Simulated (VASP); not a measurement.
# Te2Pt in VASP: single point with HSE06

Aim: the single point of Te2Pt with HSE06.

Everything below comes from runs of VASP 6.6.1. Logs are shortened: lines on timing, memory, paths and dates and some standing lists are left out, and cuts for length are marked.

### 1 The cell of the first run

The cell holds a slab with vacuum, 3 atoms: a = 4.004 Å, b = 4.004 Å, c = 27.730 Å, α = 90.00°, β = 90.00°, γ = 120.00°.

### 2 Single point, HSE06

POSCAR

```
Te2Pt
1.0
    4.0043998490      0.0000000000      0.0000000000
   -2.0021999245      3.4679119962      0.0000000000
    0.0000000000      0.0000000000     27.7300000000
Te Pt
2 1
Direct
    0.3333333333      0.6666666667      0.2721753490
    0.6666666667      0.3333333333      0.3721712893
    0.0000000000      0.0000000000      0.3223404114
```

INCAR.step1

```
  ALGO = Normal
  DIPOL = 0.5 0.5 0.322
  EDIFF = 1E-5
  ENCUT = 400
  GGA = PE
  GGA_COMPAT = F
  IDIPOL = 3
  ISIF = 2
  ISMEAR = 0
  LASPH = T
  LDIPOL = T
  LREAL = F
  LWAVE = T
  NBANDS = 18
  NELM = 120
  NELMDL = -8
  PREC = Accurate
  SIGMA = 0.04
```

INCAR.step2

```
  ALGO = Normal
  DIPOL = 0.5 0.5 0.322
  EDIFF = 1E-6
  ENCUT = 400
  GGA = PE
  GGA_COMPAT = F
  HFSCREEN = 0.2079
  IDIPOL = 3
  ISIF = 2
  ISMEAR = 0
  ISTART = 1
  LASPH = T
  LCHARG = T
  LDIPOL = T
  LELF = T
  LHFCALC = T
  LREAL = F
  LVACPOTAV = T
  LVHAR = T
  LWAVE = F
  NBANDS = 18
  NELM = 120
  PREC = Accurate
  PRECFOCK = Normal
  SIGMA = 0.04
```

KPOINTS

```
k-points
0
Gamma
  6 6 1
```

Potentials or basis: VASP PAW PBE potentials, release 64 (Te, Pt).

On the command line:

```bash
$ cat potpaw_PBE.64/Te/POTCAR potpaw_PBE.64/Pt/POTCAR > POTCAR
$ cp INCAR.step1 INCAR
$ mpirun -np 1 vasp_std > vasp.out
$ cp INCAR.step2 INCAR
$ mpirun -np 1 vasp_std > vasp.out
```

OUTCAR:

```text
EDIFF = 1E-6
   ENCUT = 400
   GGA = PE
   HFSCREEN = 0.2079
   ISIF = 2
   ISMEAR = 0
   ISTART = 1
   LASPH = T
   LHFCALC = T
   LREAL = F
   NELM = 120
   PREC = Accurate
   PRECFOCK = Normal

 ion  position               nearest neighbor table
   1  0.333  0.667  0.272-   3 2.70   3 2.70   3 2.70   2 3.61   2 3.61   2 3.61
   2  0.667  0.333  0.372-   3 2.69   3 2.69   3 2.69   1 3.61   1 3.61   1 3.61
   3  0.000  0.000  0.322-   2 2.69   2 2.69   2 2.69   1 2.70   1 2.70   1 2.70

  LATTYP: Found a hexagonal cell.
 ALAT       =     4.0043998490
 C/A-ratio  =     6.9248828902

  Lattice vectors:

 A1 = (   4.0043998490,   0.0000000000,   0.0000000000)
 A2 = (  -2.0021999245,   3.4679119962,   0.0000000000)
 A3 = (   0.0000000000,   0.0000000000,  27.7300000000)

Analysis of symmetry for initial positions (statically):
=====================================================================
 Subroutine PRICEL returns:
 Original cell was already a primitive cell.

 Routine SETGRP: Setting up the symmetry group for a
 hexagonal supercell.

 Subroutine GETGRP returns: Found  6 space group operations
 (whereof  6 operations were pure point group operations)
 out of a pool of 24 trial point group operations.

The static configuration has the point symmetry C_3v.

Analysis of symmetry for dynamics (positions and initial velocities):
=====================================================================
 Subroutine PRICEL returns:
 Original cell was already a primitive cell.

 Routine SETGRP: Setting up the symmetry group for a
 hexagonal supercell.

 Subroutine GETGRP returns: Found  6 space group operations
 (whereof  6 operations were pure point group operations)
 out of a pool of 24 trial point group operations.

The dynamic configuration has the point symmetry C_3v.

 Subroutine INISYM returns: Found  6 space group operations
 (whereof  6 operations are pure point group operations),
 and found     1 'primitive' translations

----------------------------------------------------------------------------------------

                                     Primitive cell

  volume of cell :     385.0839

  direct lattice vectors                    reciprocal lattice vectors
     4.004399849  0.000000000  0.000000000     0.249725312  0.144178976  0.000000000
    -2.002199925  3.467911996  0.000000000     0.000000000  0.288357952  0.000000000
     0.000000000  0.000000000 27.730000000     0.000000000  0.000000000  0.036062027

  length of vectors
     4.004399849  4.004399849 27.730000000     0.288357952  0.288357952  0.036062027

  position of ions in fractional coordinates (direct lattice)
     0.333333333  0.666666667  0.272175349
     0.666666667  0.333333333  0.372171289
     0.000000000  0.000000000  0.322340411

  ion indices of the primitive-cell ions
   primitive index   ion index
                 1           1
                 2           2
                 3           3

----------------------------------------------------------------------------------------

 KPOINTS: k-points

Automatic generation of k-mesh.
 Grid dimensions read from file:
 generate k-points for:    6    6    1

 Generating k-lattice:

  Cartesian coordinates                     Fractional coordinates (reciprocal lattice)
     0.041620885  0.024029829  0.000000000     0.166666667  0.000000000  0.000000000
     0.000000000  0.048059659  0.000000000     0.000000000  0.166666667  0.000000000
     0.000000000  0.000000000  0.036062027     0.000000000  0.000000000  1.000000000

  Length of vectors
     0.048059659  0.048059659  0.036062027

  Shift w.r.t. Gamma in fractional coordinates (k-lattice)
     0.000000000  0.000000000  0.000000000

 Subroutine IBZKPT returns following result:
 ===========================================

 Found      7 irreducible k-points:

 Following reciprocal coordinates:
            Coordinates               Weight
  0.000000  0.000000  0.000000      1.000000
  0.166667  0.000000  0.000000      6.000000
  0.333333 -0.000000  0.000000      6.000000
  0.500000  0.000000  0.000000      3.000000
  0.166667  0.166667  0.000000      6.000000
  0.333333  0.166667  0.000000     12.000000
  0.333333  0.333333  0.000000      2.000000
   k-points           NKPTS =      7   k-points in BZ     NKDIM =     36   number of bands    NBANDS=     18
   number of dos      NEDOS =    301   number of ions     NIONS =      3
   total plane-waves  NPLWV = 150528
   dimension x,y,z NGX =    28 NGY =   28 NGZ =  192
   dimension x,y,z NGXF=    56 NGYF=   56 NGZF=  384
   ions per type =               2   1
   NGX,Y,Z   is equivalent  to a cutoff of  11.62, 11.62, 11.51 a.u.
   NGXF,Y,Z  is equivalent  to a cutoff of  23.25, 23.25, 23.02 a.u.
 SYSTEM =  unknown system
   PREC   = accura    normal or accurate (medium, high low for compatibility)
   ISTART =      1    job   : 0-new  1-cont  2-samecut
   ICHARG =      0    charge: 1-file 2-atom 10-const
   ISPIN  =      1    spin polarized calculation?
   LNONCOLLINEAR =      F non collinear calculations
   LSORBIT =      F    spin-orbit coupling
   LASPH  =      T    aspherical Exc in radial PAW
   ENCUT  =  400.0 eV  29.40 Ry    5.42 a.u.   6.53  6.53 45.22*2*pi/ulx,y,z
   NELM   =    120;   NELMIN=  2; NELMDL=  0     # of ELM steps
   EDIFF  = 0.1E-05   stopping-criterion for ELM
   LREAL  =      F    real-space projection
   EDIFFG = 0.1E-04   stopping-criterion for IOM
   NSW    =      0    number of steps for IOM
   IBRION =     -1    ionic relax: 0-MD 1-quasi-New 2-CG
   NFREE  =      0    steps in history (QN), initial steepest desc. (CG)
   ISIF   =      2    stress and relaxation
   ISYM   =      3    0-nonsym 1-usesym 2-fastsym
   POTIM  = 0.5000    time-step for ionic-motion
   TEBEG  =    0.0;   TEEND  =   0.0 temperature during run
   PSTRESS=    0.0 pullay stress
   NELECT =      22.0000    total number of electrons
   NUPDOWN=      -1.0000    fix difference up-down
   EMIN   =  10.00;   EMAX   =-10.00  energy-range for DOS
   EFERMI =   0.00;   METHOD = LEGACY
   ISMEAR =     0;   SIGMA  =   0.04  broadening in eV -4-tet -1-fermi 0-gaus
   EFERMI_NEDOS =   21; number of points for ismear=-14 and -15
   IALGO  =     38    algorithm
   IMIX   =      1    mixing-type and parameters
     AMIX     =   0.40;   BMIX     =  1.00
     AMIX_MAG =   1.60;   BMIX_MAG =  1.00
  volume/ion in A,a.u.               =     128.36       866.22
  Fermi-wavevector in a.u.,A,eV,Ry     =   0.630518  1.191506  5.409031  0.397553
  Thomas-Fermi vector in A             =   1.693178
   LORBIT       =      0    0 simple, 1 ext, 2 COOP (PROOUT), +10 PAW based schemes
   GGA     = PE    functional components
   LHFCALC =     T    Hartree Fock is set to
   PRECFOCK=normal    Normal, Fast or Accurate (Low or Medium for compatibility)
   ENCUT4O =  -1.0   cutoff for four orbital integrals eV
   NKREDX  =     1    reduce k-point grid by
   NKREDY  =     1    reduce k-point grid by
   NKREDZ  =     1    reduce k-point grid by
   AEXX    =    0.2500 exact exchange contribution
   HFSCREEN=    0.2079 screening length (either q_TF or 0.3 A-1)
   HFSCREENC=   0.2079 screening length for correlation (either q_TF or 0.3 A-1)
   ENCUTFOCK=  -1.0 apply spherical cutoff to Coloumb kernel
   IVDW    =     0    specifies the selected vdW correction
   LEPSILON=     F    determine dielectric tensor
   LRPA    =     F    only Hartree local field effects (RPA)
 non-spin polarized calculation
 Gauss-broadening in eV      SIGMA  =   0.04
  energy-cutoff  :      400.00
  volume of cell :      385.08
 maximum number of plane-waves:      7041
 NGX is ok and might be reduce to    28
  NGX = 20; NGY = 20; NGZ =140

 number of electron      22.0000001 magnetization

 dipolmoment           0.000000      0.000000      0.000461 electrons x Angstroem

 Free energy of the ion-electron system (eV)
  ---------------------------------------------------
  ext. energy  EPLUGINS =         0.00000000
  ---------------------------------------------------
  free energy    TOTEN  =       -16.29417671 eV

  energy without entropy =      -16.29417671  energy(sigma->0) =      -16.29417671

 E-fermi :  -2.4198     XC(G=0):  -2.2409

 val. band max:       -2.6493358907   @ k =   0.0000   0.0000   0.0000
 cond. band min:      -1.2776757522   @ k =   0.1667   0.0000   0.0000
 fundamental gap:      1.3716601385
 Fermi energy:        -2.4197846800

 k-point     1 :       0.0000    0.0000    0.0000
  band No.  band energies     occupation
      1     -16.7866      2.00000
      2     -14.5500      2.00000
      3      -8.5445      2.00000
      4      -8.4444      2.00000
      5      -8.4444      2.00000
      6      -6.8228      2.00000
[... 10 lines left out ...]
     17       2.4094      0.00000
     18       3.0514      0.00000

 k-point     2 :       0.1667    0.0000    0.0000
  band No.  band energies     occupation
      1     -16.4605      2.00000
      2     -14.5479      2.00000
      3      -8.5190      2.00000
      4      -8.2729      2.00000
      5      -8.2728      2.00000
      6      -7.0546      2.00000
[... 10 lines left out ...]
     17       2.8113      0.00000
     18       3.1895      0.00000

 k-point     3 :       0.3333   -0.0000    0.0000
  band No.  band energies     occupation
      1     -15.6263      2.00000
      2     -14.5865      2.00000
      3      -8.8306      2.00000
      4      -8.0077      2.00000
      5      -7.8915      2.00000
      6      -7.4913      2.00000
[... 10 lines left out ...]
     17       3.7312      0.00000
     18       3.9392      0.00000

 k-point     4 :       0.5000    0.0000    0.0000
  band No.  band energies     occupation
      1     -14.9041      2.00000
      2     -14.7804      2.00000
      3      -9.5950      2.00000
      4      -7.9864      2.00000
      5      -7.5268      2.00000
      6      -7.0760      2.00000
[... 10 lines left out ...]
     17       4.3263      0.00000
     18       5.0209      0.00000

 k-point     5 :       0.1667    0.1667    0.0000
  band No.  band energies     occupation
      1     -15.8748      2.00000
      2     -14.5620      2.00000
      3      -8.4749      2.00000
      4      -8.1825      2.00000
      5      -7.9451      2.00000
      6      -7.3510      2.00000
[... 10 lines left out ...]
     17       3.5252      0.00000
     18       3.7483      0.00000

 k-point     6 :       0.3333    0.1667    0.0000
  band No.  band energies     occupation
      1     -15.0501      2.00000
      2     -14.6424      2.00000
      3      -9.1278      2.00000
      4      -8.2255      2.00000
      5      -7.6675      2.00000
      6      -7.2242      2.00000
[... 10 lines left out ...]
     17       4.7619      0.00000
     18       4.8199      0.00000

 k-point     7 :       0.3333    0.3333    0.0000
  band No.  band energies     occupation
      1     -14.6972      2.00000
      2     -14.6829      2.00000
      3      -8.8655      2.00000
      4      -8.3597      2.00000
      5      -8.3539      2.00000
      6      -6.9372      2.00000
[... 10 lines left out ...]
     17       5.1438      0.00000
     18       5.5488      0.00000

------------------------ aborting loop because EDIFF is reached ----------------------------------------

  FORCE on cell =-STRESS in cart. coord.  units (eV):
  Direction    XX          YY          ZZ          XY          YZ          ZX
  --------------------------------------------------------------------------------------
  -------------------------------------------------------------------------------------
  Total       -1.4527574     -1.4527574     -0.8627895      0.0000000      0.0000000      0.0000000
  in kB       -6.0443319     -6.0443319     -3.5897156      0.0000000      0.0000000      0.0000000
  external PRESSURE =      -5.2261265 kB  Pullay stress =       0.0000000 kB

 VOLUME and BASIS-vectors are now :
 -----------------------------------------------------------------------------
  energy-cutoff  :      400.00
  volume of cell :      385.08
      direct lattice vectors                 reciprocal lattice vectors
     4.004399849  0.000000000  0.000000000     0.249725312  0.144178976  0.000000000
    -2.002199925  3.467911996  0.000000000     0.000000000  0.288357952  0.000000000
     0.000000000  0.000000000 27.730000000     0.000000000  0.000000000  0.036062027

 POSITION                                       TOTAL-FORCE (eV/Angst)
 -----------------------------------------------------------------------------------
     -0.00000      2.31194      7.54742         0.000000     -0.000000      0.347006
      2.00220      1.15597     10.32031        -0.000000      0.000000     -0.282015
      0.00000      0.00000      8.93850         0.000000     -0.000000     -0.064991
 -----------------------------------------------------------------------------------
    total drift:                               -0.000000      0.000000     -0.000201

  FREE ENERGIE OF THE ION-ELECTRON SYSTEM (eV)
  ---------------------------------------------------
  free  energy   TOTEN  =       -16.2941767053 eV

  energy  without entropy=      -16.2941767053  energy(sigma->0) =      -16.29417671

 vacuum level on the upper side and lower side of the slab         2.477         2.471
```

Wall time 34 min (1 thread of Intel Xeon 8259CL, shared host); peak memory 0.54 GiB.

What came out:

* Free energy: -16.2942 eV
* Largest force: 0.347 eV/Å
* Band gap on the k mesh: 1.37 eV (least direct gap 1.66 eV)

Forces on the atoms (eV/Å):
```
Te   0.000  0.000  0.347
Te   0.000  0.000 -0.282
Pt   0.000  0.000 -0.065
```

Caveat: the PAW data sets were made with another functional, which shifts forces and pressure a little; spin-orbit coupling is left out, which moves the levels of the heavy elements.
